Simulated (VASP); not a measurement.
# GaP (I-4m2) in VASP: a series of runs

GaP is run at these levels: r2SCAN; tasks: single point.

Everything below comes from runs of VASP 6.6.1. Logs are shortened: lines on timing, memory, paths and dates and some standing lists are left out, and cuts for length are marked.

## Step 1: The cell of the first run

The structure is tetragonal, space group I-4m2 (No. 119). Conventional cell: a = 3.854 Å, b = 3.854 Å, c = 5.314 Å, α = 90.00°, β = 90.00°, γ = 90.00°. Ga (site symmetry -4m2) has 4 P at 2.34 Å within 3.1 Å. Within 3.1 Å of P (site symmetry -4m2) lie 4 Ga at 2.34 Å.

## Step 2: Single point, r2SCAN (strain +0.000 along x and y, -0.025 along z)

POSCAR reads:

```
GaP
1.0
    0.0000000000      2.7252500000      2.6571187500
    2.7252500000      0.0000000000      2.6571187500
    2.7252500000      2.7252500000      0.0000000000
Ga P
1 1
Direct
    0.0000000000      0.0000000000      0.0000000000
    0.7500000000      0.7500000000      0.7500000000
```

INCAR.step1 reads:

```
ALGO = Normal
EDIFF = 1E-4
ENCUT = 520
GGA = PE
ISMEAR = 0
LASPH = True
LCHARG = False
LREAL = False
LWAVE = True
NBANDS = 16
NELM = 100
PREC = Accurate
SIGMA = 0.05
```

INCAR.step2 reads:

```
ALGO = Normal
EDIFF = 1E-6
ENCUT = 520
ISIF = 2
ISMEAR = 0
ISTART = 1
LASPH = True
LCHARG = False
LMIXTAU = True
LREAL = False
LWAVE = False
METAGGA = R2SCAN
NBANDS = 16
NELM = 100
PREC = Accurate
SIGMA = 0.05
```

KPOINTS reads:

```
k-points
0
Gamma
  8 8 8
```

Potentials or basis: VASP PAW PBE potentials, release 64 (Ga_d, P).

The run is started by

```sh
> cat potpaw_PBE.64/Ga_d/POTCAR potpaw_PBE.64/P/POTCAR > POTCAR
> cp INCAR.step1 INCAR
> mpirun -np 1 vasp_std > vasp.out
> cp INCAR.step2 INCAR
> mpirun -np 1 vasp_std > vasp.out
```

OUTCAR:

```text
EDIFF = 1E-6
   ENCUT = 520
   ISIF = 2
   ISMEAR = 0
   ISTART = 1
   LASPH = True
   LREAL = False
   METAGGA = R2SCAN
   NELM = 100
   PREC = Accurate

 ion  position               nearest neighbor table
   1  0.000  0.000  0.000-   2 2.34   2 2.34   2 2.34   2 2.34
   2  0.750  0.750  0.750-   1 2.34   1 2.34   1 2.34   1 2.34

  LATTYP: Found a body centered tetragonal cell.
 ALAT       =     3.8540855109
 C/A-ratio  =     1.3788582233

  Lattice vectors:

 A1 = (   0.0000000000,  -2.7252500000,  -2.6571187500)
 A2 = (   0.0000000000,   2.7252500000,  -2.6571187500)
 A3 = (   2.7252500000,   0.0000000000,   2.6571187500)

Analysis of symmetry for initial positions (statically):
=====================================================================
 Subroutine PRICEL returns:
 Original cell was already a primitive cell.

 Routine SETGRP: Setting up the symmetry group for a
 body centered tetragonal supercell.

 Subroutine GETGRP returns: Found  8 space group operations
 (whereof  8 operations were pure point group operations)
 out of a pool of 16 trial point group operations.

The static configuration has the point symmetry D_2d.

Analysis of symmetry for dynamics (positions and initial velocities):
=====================================================================
 Subroutine PRICEL returns:
 Original cell was already a primitive cell.

 Routine SETGRP: Setting up the symmetry group for a
 body centered tetragonal supercell.

 Subroutine GETGRP returns: Found  8 space group operations
 (whereof  8 operations were pure point group operations)
 out of a pool of 16 trial point group operations.

The dynamic configuration has the point symmetry D_2d.

 Subroutine INISYM returns: Found  8 space group operations
 (whereof  8 operations are pure point group operations),
 and found     1 'primitive' translations

----------------------------------------------------------------------------------------

                                     Primitive cell

  volume of cell :      39.4688

  direct lattice vectors                    reciprocal lattice vectors
     0.000000000  2.725250000  2.657118750    -0.183469406  0.183469406  0.188173750
     2.725250000  0.000000000  2.657118750     0.183469406 -0.183469406  0.188173750
     2.725250000  2.725250000  0.000000000     0.183469406  0.183469406 -0.188173750

  length of vectors
     3.806214342  3.806214342  3.854085511     0.320517404  0.320517404  0.320517404

[... 79 lines left out ...]
   NELM   =    100;   NELMIN=  2; NELMDL=  0     # of ELM steps
   EDIFF  = 0.1E-05   stopping-criterion for ELM
   LREAL  =      F    real-space projection
   EDIFFG = 0.1E-04   stopping-criterion for IOM
   NSW    =      0    number of steps for IOM
   IBRION =     -1    ionic relax: 0-MD 1-quasi-New 2-CG
   NFREE  =      0    steps in history (QN), initial steepest desc. (CG)
   ISIF   =      2    stress and relaxation
   ISYM   =      2    0-nonsym 1-usesym 2-fastsym
   POTIM  = 0.5000    time-step for ionic-motion
   TEBEG  =    0.0;   TEEND  =   0.0 temperature during run
   PSTRESS=    0.0 pullay stress
   NELECT =      18.0000    total number of electrons
   NUPDOWN=      -1.0000    fix difference up-down
   EMIN   =  10.00;   EMAX   =-10.00  energy-range for DOS
   EFERMI =   0.00;   METHOD = LEGACY
   ISMEAR =     0;   SIGMA  =   0.05  broadening in eV -4-tet -1-fermi 0-gaus
   EFERMI_NEDOS =   21; number of points for ismear=-14 and -15
   IALGO  =     38    algorithm
   IMIX   =      4    mixing-type and parameters
     AMIX     =   0.40;   BMIX     =  1.00
     AMIX_MAG =   1.60;   BMIX_MAG =  1.00
  volume/ion in A,a.u.               =      19.73       133.17
  Fermi-wavevector in a.u.,A,eV,Ry     =   1.260127  2.381295 21.604977  1.587921
  Thomas-Fermi vector in A             =   2.393653
   LORBIT       =      0    0 simple, 1 ext, 2 COOP (PROOUT), +10 PAW based schemes
   METAGGA = R2SCAN    functional components
   LHFCALC =     F    Hartree Fock is set to
   AEXX    =    0.0000 exact exchange contribution
   IVDW    =     0    specifies the selected vdW correction
   LEPSILON=     F    determine dielectric tensor
   LRPA    =     F    only Hartree local field effects (RPA)
 non-spin polarized calculation
 Gauss-broadening in eV      SIGMA  =   0.05
  energy-cutoff  :      520.00
  volume of cell :       39.47
 maximum number of plane-waves:      1078
   NGX = 15   NGY = 15   NGZ = 15

 number of electron      17.9999995 magnetization

 Free energy of the ion-electron system (eV)
  ---------------------------------------------------
  ext. energy  EPLUGINS =         0.00000000
  ---------------------------------------------------
  free energy    TOTEN  =       -21.45155067 eV

  energy without entropy =      -21.45155067  energy(sigma->0) =      -21.45155067

 E-fermi :   5.1247     XC(G=0): -10.6737

 val. band max:        4.8245853807   @ k =   0.0000   0.0000   0.0000
 cond. band min:       6.4265366227   @ k =   0.3750   0.3750   0.0000
 fundamental gap:      1.6019512420
 Fermi energy:         5.1247148534

 k-point     1 :       0.0000    0.0000    0.0000
  band No.  band energies     occupation
      1     -10.3106      2.00000
      2     -10.3101      2.00000
      3     -10.3029      2.00000
      4     -10.1882      2.00000
      5     -10.1844      2.00000
      6      -8.4937      2.00000
[... 433 lines left out ...]
      3     -10.2728      2.00000
      4     -10.1912      2.00000
      5     -10.1771      2.00000
      6      -6.9144      2.00000
[... 8 lines left out ...]
     15      16.1314      0.00000
     16      16.4530      0.00000

 [... further k-points ...]

------------------------ aborting loop because EDIFF is reached ----------------------------------------

  FORCE on cell =-STRESS in cart. coord.  units (eV):
  Direction    XX          YY          ZZ          XY          YZ          ZX
  --------------------------------------------------------------------------------------
  -------------------------------------------------------------------------------------
  Total        0.4098474      0.4098474      0.9019583      0.0000000     -0.0000000      0.0000000
  in kB       16.6371578     16.6371578     36.6136819      0.0000000     -0.0000000      0.0000000
  external PRESSURE =      23.2959992 kB  Pullay stress =       0.0000000 kB

 VOLUME and BASIS-vectors are now :
 -----------------------------------------------------------------------------
  energy-cutoff  :      520.00
  volume of cell :       39.47
      direct lattice vectors                 reciprocal lattice vectors
     0.000000000  2.725250000  2.657118750    -0.183469406  0.183469406  0.188173750
     2.725250000  0.000000000  2.657118750     0.183469406 -0.183469406  0.188173750
     2.725250000  2.725250000  0.000000000     0.183469406  0.183469406 -0.188173750

 POSITION                                       TOTAL-FORCE (eV/Angst)
 -----------------------------------------------------------------------------------
      0.00000      0.00000      0.00000         0.000000      0.000000      0.000000
      4.08788      4.08788      3.98568        -0.000000     -0.000000      0.000000
 -----------------------------------------------------------------------------------
    total drift:                                0.000146      0.000146      0.000518

  FREE ENERGIE OF THE ION-ELECTRON SYSTEM (eV)
  ---------------------------------------------------
  free  energy   TOTEN  =       -21.4515506749 eV

  energy  without entropy=      -21.4515506749  energy(sigma->0) =      -21.45155067
```

OSZICAR.step1:

```text
N       E                     dE             d eps       ncg     rms          rms(c)
DAV:   1     0.815511837073E+02    0.81551E+02   -0.90034E+03  1960   0.163E+03
DAV:   2    -0.299846611281E+01   -0.84550E+02   -0.80690E+02  2136   0.316E+02
DAV:   3    -0.926932302238E+01   -0.62709E+01   -0.62474E+01  2392   0.659E+01
DAV:   4    -0.936493272874E+01   -0.95610E-01   -0.95590E-01  2368   0.880E+00
DAV:   5    -0.936678834350E+01   -0.18556E-02   -0.18555E-02  2464   0.111E+00    0.437E+00
DAV:   6    -0.911799197371E+01    0.24880E+00   -0.37941E-01  2912   0.108E+01    0.291E+00
DAV:   7    -0.908868313396E+01    0.29309E-01   -0.10029E-01  2528   0.217E+00    0.114E+00
DAV:   8    -0.908892919796E+01   -0.24606E-03   -0.13616E-02  2216   0.142E+00    0.218E-01
DAV:   9    -0.908932130736E+01   -0.39211E-03   -0.13215E-03  2488   0.490E-01    0.777E-02
DAV:  10    -0.908938401081E+01   -0.62703E-04   -0.86180E-05  1928   0.123E-01
   1 F= -.90893840E+01 E0= -.90893840E+01  d E =-.422526E-17
```

It took 94 s on 1 thread of Intel Xeon Platinum 8488C (Sapphire Rapids), shared host; peak memory 0.18 GiB.

Results:

```
Free energy            : -21.4516 eV
Pressure               : 2.3 GPa
Band gap on the k mesh : 1.60 eV (least direct gap 2.47 eV)
```

Caveat: the cell differs from its parent crystal (strain +0.000 along x and y, -0.025 along z); the PAW data sets were made with another functional, which shifts forces and pressure a little. A k mesh can miss the band edges.

## Step 3: Single point, r2SCAN (strain +0.000 along x and y, +0.025 along z)

POSCAR reads:

```
GaP
1.0
    0.0000000000      2.7252500000      2.7933812500
    2.7252500000      0.0000000000      2.7933812500
    2.7252500000      2.7252500000      0.0000000000
Ga P
1 1
Direct
    0.0000000000      0.0000000000      0.0000000000
    0.7500000000      0.7500000000      0.7500000000
```

INCAR.step1 reads:

```
SYSTEM = GaP
ALGO = Normal
EDIFF = 1E-4
ENCUT = 520
GGA = PE
ISMEAR = 0
LASPH = .TRUE.
LCHARG = .FALSE.
LREAL = .FALSE.
LWAVE = .TRUE.
NBANDS = 16
NELM = 80
PREC = Accurate
SIGMA = 0.05
```

INCAR.step2 reads:

```
SYSTEM = GaP
ALGO = Normal
EDIFF = 1E-6
ENCUT = 520
ISIF = 2
ISMEAR = 0
ISTART = 1
LASPH = .TRUE.
LCHARG = .FALSE.
LMIXTAU = .TRUE.
LREAL = .FALSE.
LWAVE = .FALSE.
METAGGA = R2SCAN
NBANDS = 16
NELM = 80
PREC = Accurate
SIGMA = 0.05
```

KPOINTS reads:

```
k-points
0
G
  8 8 8
  0 0 0
```

Potentials or basis: VASP PAW PBE potentials, release 64 (Ga_d, P).

The run is started by

```sh
> cat potpaw_PBE.64/Ga_d/POTCAR potpaw_PBE.64/P/POTCAR > POTCAR
> cp INCAR.step1 INCAR
> mpirun -np 1 vasp_std > vasp.out
> cp INCAR.step2 INCAR
> mpirun -np 1 vasp_std > vasp.out
```

OUTCAR:

```text
SYSTEM = GaP
   EDIFF = 1E-6
   ENCUT = 520
   ISIF = 2
   ISMEAR = 0
   ISTART = 1
   LASPH = .TRUE.
   LREAL = .FALSE.
   METAGGA = R2SCAN
   NELM = 80
   PREC = Accurate

 ion  position               nearest neighbor table
   1  0.000  0.000  0.000-   2 2.38   2 2.38   2 2.38   2 2.38
   2  0.750  0.750  0.750-   1 2.38   1 2.38   1 2.38   1 2.38

  LATTYP: Found a body centered tetragonal cell.
 ALAT       =     3.8540855109
 C/A-ratio  =     1.4495689014

  Lattice vectors:

[... 643 lines left out ...]

------------------------ aborting loop because EDIFF is reached ----------------------------------------

  FORCE on cell =-STRESS in cart. coord.  units (eV):
  Direction    XX          YY          ZZ          XY          YZ          ZX
  --------------------------------------------------------------------------------------
  -------------------------------------------------------------------------------------
  Total       -0.3687836     -0.3687836     -0.9138516      0.0000000      0.0000000      0.0000000
  in kB      -14.2399753    -14.2399753    -35.2868884      0.0000000      0.0000000      0.0000000
  external PRESSURE =     -21.2556130 kB  Pullay stress =       0.0000000 kB

 VOLUME and BASIS-vectors are now :
 -----------------------------------------------------------------------------
  energy-cutoff  :      520.00
  volume of cell :       41.49
      direct lattice vectors                 reciprocal lattice vectors
     0.000000000  2.725250000  2.793381250    -0.183469406  0.183469406  0.178994543
     2.725250000  0.000000000  2.793381250     0.183469406 -0.183469406  0.178994543
     2.725250000  2.725250000  0.000000000     0.183469406  0.183469406 -0.178994543

 POSITION                                       TOTAL-FORCE (eV/Angst)
 -----------------------------------------------------------------------------------
      0.00000      0.00000      0.00000         0.000000      0.000000      0.000000
      4.08788      4.08788      4.19007        -0.000000     -0.000000     -0.000000
 -----------------------------------------------------------------------------------
    total drift:                               -0.000013     -0.000013      0.000005

  FREE ENERGIE OF THE ION-ELECTRON SYSTEM (eV)
  ---------------------------------------------------
  free  energy   TOTEN  =       -21.4518871312 eV

  energy  without entropy=      -21.4518871312  energy(sigma->0) =      -21.45188713
```

OUTCAR.step1:

```text
SYSTEM = GaP
   EDIFF = 1E-4
   ENCUT = 520
   GGA = PE
   ISMEAR = 0
   LASPH = .TRUE.
   LREAL = .FALSE.
[... 678 lines left out ...]
      0.00000      0.00000      0.00000         0.000000      0.000000     -0.000000
      4.08788      4.08788      4.19007        -0.000000     -0.000000      0.000000
 -----------------------------------------------------------------------------------
    total drift:                               -0.000002     -0.000002     -0.000002

  FREE ENERGIE OF THE ION-ELECTRON SYSTEM (eV)
  ---------------------------------------------------
  free  energy   TOTEN  =        -9.1212097158 eV

  energy  without entropy=       -9.1212097158  energy(sigma->0) =       -9.12120972
```

Run time: 2.1 min. Hardware: 1 thread of Intel Xeon Platinum 8488C (Sapphire Rapids), shared host; peak memory 0.18 GiB.

Results:

```
Free energy            : -21.4519 eV
Pressure               : -2.1 GPa
Band gap on the k mesh : 1.81 eV (least direct gap 2.07 eV)
```

Stress tensor (GPa, compression positive):
```
-1.42  0.00  0.00
 0.00 -1.42  0.00
 0.00  0.00 -3.53
```

Levels at points of the mesh, in eV from the valence-band top:
| k point | band 7 | band 8 | band 9 | band 10 | band 11 | band 12 |
| --- | --- | --- | --- | --- | --- | --- |
| (0.00, 0.00, 0.00) | -0.15 | 0.00 | 0.00 | 2.07 | 4.13 | 4.13 |
| (0.50, 0.00, 0.00) | -6.75 | -1.29 | -1.08 | 1.89 | 4.94 | 5.11 |
| (0.50, 0.50, 0.00) | -7.00 | -2.64 | -2.64 | 2.03 | 2.24 | 11.12 |
| (0.50, 0.00, 0.50) | -6.83 | -2.82 | -2.81 | 1.85 | 1.99 | 11.05 |

Caveat: the cell differs from its parent crystal (strain +0.000 along x and y, +0.025 along z); the PAW data sets were made with another functional, which shifts forces and pressure a little. A k mesh can miss the band edges.

## Step 4: Single point, r2SCAN (strain +0.000 along x and y, +0.050 along z)

POSCAR reads:

```
GaP
1.0
    0.0000000000      2.7252500000      2.8615125000
    2.7252500000      0.0000000000      2.8615125000
    2.7252500000      2.7252500000      0.0000000000
Ga P
1 1
Direct
    0.0000000000      0.0000000000      0.0000000000
    0.7500000000      0.7500000000      0.7500000000
```

INCAR.step1 reads:

```
PREC = Accurate ; ENCUT = 520
ISMEAR = 0 ; SIGMA = 0.05
LREAL = F ; LASPH = T
NELM = 60 ; NBANDS = 16
GGA = PE ; ALGO = Normal
EDIFF = 1E-4 ; LWAVE = T
LCHARG = F
```

INCAR.step2 reads:

```
PREC = Accurate ; ENCUT = 520
EDIFF = 1E-7 ; ISMEAR = 0
SIGMA = 0.05 ; LREAL = F
LASPH = T ; NELM = 60
ALGO = Normal ; ISIF = 2
LWAVE = F ; LCHARG = T
METAGGA = R2SCAN ; LMIXTAU = T
LELF = T ; LVHAR = T
NBANDS = 16 ; ISTART = 1
```

KPOINTS reads:

```
Automatic mesh
0
Gamma
  8 8 8
```

The run is started by

```sh
> cat potpaw_PBE.64/Ga_d/POTCAR potpaw_PBE.64/P/POTCAR > POTCAR
> cp INCAR.step1 INCAR
> mpirun -np 1 vasp_std > vasp.out
> cp INCAR.step2 INCAR
> mpirun -np 1 vasp_std > vasp.out
```

Run time: 2 min. Hardware: 1 thread of Intel Xeon Platinum 8488C (Sapphire Rapids), shared host; peak memory 0.18 GiB.

Results (log left out):

- Free energy: -21.4194 eV
- Pressure: -3.9 GPa
- Band gap on the k mesh: 1.72 eV (least direct gap 1.80 eV)

Stress tensor (GPa, compression positive):
```
-2.48  0.00  0.00
 0.00 -2.48  0.00
 0.00  0.00 -6.73
```

Levels at points of the mesh, in eV from the valence-band top:
| k point | band 7 | band 8 | band 9 | band 10 | band 11 | band 12 |
| --- | --- | --- | --- | --- | --- | --- |
| (0.00, 0.00, 0.00) | -0.30 | 0.00 | 0.00 | 1.80 | 4.07 | 4.07 |
| (0.50, 0.00, 0.00) | -6.66 | -1.40 | -0.99 | 1.73 | 4.85 | 5.15 |
| (0.50, 0.50, 0.00) | -7.03 | -2.50 | -2.50 | 2.15 | 2.36 | 10.87 |
| (0.50, 0.00, 0.50) | -6.71 | -2.84 | -2.81 | 1.80 | 1.88 | 10.70 |

Caveat: the cell differs from its parent crystal (strain +0.000 along x and y, +0.050 along z); the cell stands under tension; the PAW data sets were made with another functional, which shifts forces and pressure a little. A k mesh can miss the band edges.

[end of part 1 of 2]
